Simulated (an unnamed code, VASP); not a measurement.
# Two plane-wave programs on Pb

```
Pb
1.0
     0.00000    2.51739    2.51739
     2.51739    0.00000    2.51739
     2.51739    2.51739    0.00000
Pb
1
Direct
  0.00000 0.00000 0.00000
```

Alike in both runs: task relaxation of cell and atoms; functional PBE; k mesh 14 × 14 × 14; occupations gaussian, width 0.1 eV; no spin polarisation.

```csv
,VASP,unnamed code
version,VASP 6.6.1,unnamed code
potentials or method,"VASP PAW PBE potentials, release 64 (Pb_d)","scalar-relativistic, plane waves, PAW"
plane-wave cutoff (eV),600,420
valence electrons in the cell,14,14
```

|  | VASP | unnamed code | unnamed code less VASP |
| --- | --- | --- | --- |
| gap on the k mesh at the Fermi level, each at its own relaxed structure (eV) | none | none | - |
| relaxed volume (Å³/atom) | 32.04 | 32.01 | -0.025 |
| relaxed length of the cell vector where the two differ most in proportion (Å) | 3.565 | 3.564 | -0.0009 |

A gap of «none» marks a metal or a gap that the smearing closes.

Neither program's run includes spin-orbit coupling.

Run times:

|  | VASP | unnamed code |
| --- | --- | --- |
| wall time | not given | 12 s |
| run on | 1 core | 1 thread |
| processor | Intel Xeon Platinum 8259CL (Skylake/Cascade Lake) | Arm Neoverse N1 |
| launch command | `mpirun -np 1 vasp_std > vasp.out` | `dft run input.yaml --threads 1 --pin off --max-ram 1331MiB --backend cpu --events-out ev --progress --plain --runs-dir out` |

Each time is that of a single run on a host shared with other jobs, which can slow it. The unnamed code's time covers its whole relaxation, of 3 steps. The unnamed code was a development build.
